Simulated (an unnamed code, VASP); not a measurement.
## One calculation of Ag, two programs

Contents of INCAR:

```
SYSTEM = Ag
PREC = Accurate
ENCUT = 520
EDIFF = 1E-8
ISMEAR = -1
SIGMA = 0.08
LREAL = .False.
LASPH = .True.
NELM = 60
ALGO = Normal
ISIF = 2
LWAVE = .False.
LCHARG = .False.
GGA = CA
LEFG = .True.
NBANDS = 30
```

File KPOINTS:

```
regular mesh
0
Gamma
  14 14 4
  0 0 0
```

File POSCAR:

```
Ag
1.0
    2.8272803578      0.0000000000      0.0000000000
   -1.4136401789      2.4484966136      0.0000000000
    0.0000000000      0.0000000000      9.7958610872
Ag
4
Direct
    0.3333333333      0.6666666667      0.2500000000
    0.6666666667      0.3333333333      0.7500000000
    0.0000000000      0.0000000000      0.0000000000
    0.0000000000      0.0000000000      0.5000000000
```

Input for the unnamed code:

```yaml
crystal:
  lattice:
    - [2.8272803578, 0.0, 0.0]
    - [-1.4136401789, 2.4484966136, 0.0]
    - [0.0, 0.0, 9.7958610872]
  atoms:
    - { symbol: Ag, position: [0.3333333333, 0.6666666667, 0.25] }
    - { symbol: Ag, position: [0.6666666667, 0.3333333333, 0.75] }
    - { symbol: Ag, position: [0.0, 0.0, 0.0] }
    - { symbol: Ag, position: [0.0, 0.0, 0.5] }
kpoints:
  mp_grid: { grid: [14, 14, 4] }
scf:
  occupations: { method: fermi_dirac, width: 0.08 }
hamiltonian:
  xc: lda
  pseudopotentials: { kind: all_electron, datasets: crystal }
output:
  forces: true
  stress: true
  eigenvalues: true
  efg: { contact_densities: true }
```

Change from the starting cell: volume scaled by 0.94, crystal datasets.

Alike in both runs: task electric field gradients; functional LDA; k mesh 14 × 14 × 4; occupations fermi-dirac, width 0.08 eV; no spin polarisation.

|  | VASP | unnamed code |
| --- | --- | --- |
| version | VASP 6.6.1 | unnamed code |
| potentials or method | VASP PAW LDA potentials, release 64 (Ag), cutoff 520 eV | all-electron PAW with datasets made for the crystal, scalar-relativistic |

The unnamed code gave:

```
pressure (GPa)                                                : -6.1
traceless stress, the component that is largest in VASP (GPa) : -3.59
size of Vzz on the site where it differs most (V/Å²)          : 5.6
```

Which values does VASP return?

Pressure (GPa): -5.9; traceless stress, the component that is largest in VASP (GPa): -3.63; size of Vzz on the site where it differs most (V/Å²): 12.5.

LDA's correlation is that of Perdew and Zunger in VASP and of Perdew and Wang (1992) in the unnamed code. The unnamed code ran all-electron here, and VASP with PAW potentials.

Cost of the runs:

- unnamed code: 21 s of wall time on 1 thread of an Arm Neoverse V2, started by `dft run input.yaml --threads 1 --pin off --max-ram 6144MiB --backend cpu --events-out ev --progress --plain --runs-dir out`.

Each run was timed once on a host shared with other jobs, which can slow it. A run may also have computed things that aren't shown. The unnamed code was a development build.
